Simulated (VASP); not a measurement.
AlN: electric field gradients with LDA

The system is AlN.

```
CELL_PARAMETERS angstrom
0.00000 1.93844 1.97800
1.93844 0.00000 1.97800
1.93844 1.93844 0.00000
ATOMIC_POSITIONS crystal
Al 0.00000 0.00000 0.00000
N 0.50000 0.50000 0.50000
```

This cell differs from its parent crystal: equal xx and yy strain of -2 %.

* Program: VASP 6.6.1
* Task: electric field gradients
* Functional: LDA
* Potentials or basis: VASP PAW LDA potentials, release 64 (Al, N)
* Cutoff: 520 eV
* k mesh: 12 × 12 × 12
* Occupations: fermi-dirac, width 0.01 eV
* Spin: no spin polarisation
* Dipole correction: no
* Further INCAR settings: ALGO = Normal; EDIFF = 1e-08; NBANDS = 11

```
Pressure                                : 27.8 GPa
Band gap on the k mesh                  : 4.83 eV (least direct gap 7.29 eV)
Largest electric field gradient by atom : Al +8.8; N +3.1 V/Å²
```

Stress tensor (GPa, compression positive):
```
31.08  0.00  0.00
 0.00 31.08  0.00
 0.00  0.00 21.37
```

Levels at points of the mesh, in eV from the valence-band top:
| k point | band 2 | band 3 | band 4 | band 5 | band 6 | band 7 |
| --- | --- | --- | --- | --- | --- | --- |
| (0.00, 0.00, 0.00) | -0.13 | -0.13 | 0.00 | 7.29 | 12.07 | 12.36 |
| (0.50, 0.00, 0.00) | -9.14 | -1.44 | -1.34 | 6.71 | 11.37 | 11.85 |
| (0.50, 0.50, 0.00) | -8.32 | -3.07 | -3.07 | 5.03 | 5.59 | 14.96 |
| (0.50, 0.00, 0.50) | -8.21 | -3.37 | -3.11 | 4.83 | 5.37 | 15.21 |

Electric field gradients, principal values (V/Å²):
| atom | least | middle | greatest (by size) |
| --- | --- | --- | --- |
| 1 Al | -4.421 | -4.421 | 8.842 |
| 2 N | -1.563 | -1.564 | 3.127 |

Wall time 35 s on 1 thread of Intel Xeon 8259CL, on a shared host, peak memory 0.14 GiB.

Caveat: the cell differs from its parent crystal (equal xx and yy strain of -2 %); the stress differs along the axes, from 21 to 31 GPa; without QUAD_EFG the Cq values of the log hold for a quadrupole moment of 1 mb, not for the nuclei. A k mesh can miss the band edges.
